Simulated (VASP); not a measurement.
Input of a VASP 6.6.1 run:

File POSCAR:

```
ZnS
1.0
    0.0000000000      2.6940955541      2.6940955541
    2.6940955541      0.0000000000      2.6940955541
    2.6940955541      2.6940955541      0.0000000000
Zn S
1 1
Direct
    0.2500000000      0.2500000000      0.2500000000
    0.0000000000      0.0000000000      0.0000000000
```

INCAR.step1

```
PREC = Accurate ; ENCUT = 520
EDIFF = 1E-5 ; ISMEAR = -1
SIGMA = 0.2 ; LREAL = False
LASPH = True ; NELM = 100
ALGO = Normal ; ISIF = 2
LWAVE = True ; GGA = PE
NBANDS = 16
```

File INCAR.step2:

```
PREC = Accurate ; ENCUT = 520
EDIFF = 1E-7 ; ISMEAR = -1
SIGMA = 0.2 ; LREAL = False
LASPH = True ; NELM = 100
ALGO = Normal ; ISIF = 2
LWAVE = False ; LCHARG = True
GGA = PE ; LHFCALC = True
HFSCREEN = 0.2079 ; PRECFOCK = Normal
LELF = True ; LVHAR = True
ISTART = 1 ; NBANDS = 16
```

The input KPOINTS:

```
Automatic mesh
0
Gamma
  4 4 4
```

Potentials or basis: VASP PAW PBE potentials, release 64 (Zn, S).

Launch:

```console
$ cat potpaw_PBE.64/Zn/POTCAR potpaw_PBE.64/S/POTCAR > POTCAR
$ cp INCAR.step1 INCAR
$ mpirun -np 1 vasp_std > vasp.out
$ cp INCAR.step2 INCAR
$ mpirun -np 1 vasp_std > vasp.out
```

What does it give for the band gap on the k mesh?

3.38 eV.

Estimate the pressure.

1.9 GPa.

Caveat: the k points lie up to 0.50 Å⁻¹ apart; the PAW data sets were made with another functional, which shifts forces and pressure a little.

Time and hardware: the HSE06 single point behind this (2 atoms in its input) took 13 min on one MPI rank of AMD EPYC 7R13 (Zen 3). The host was shared, so the time is rough.
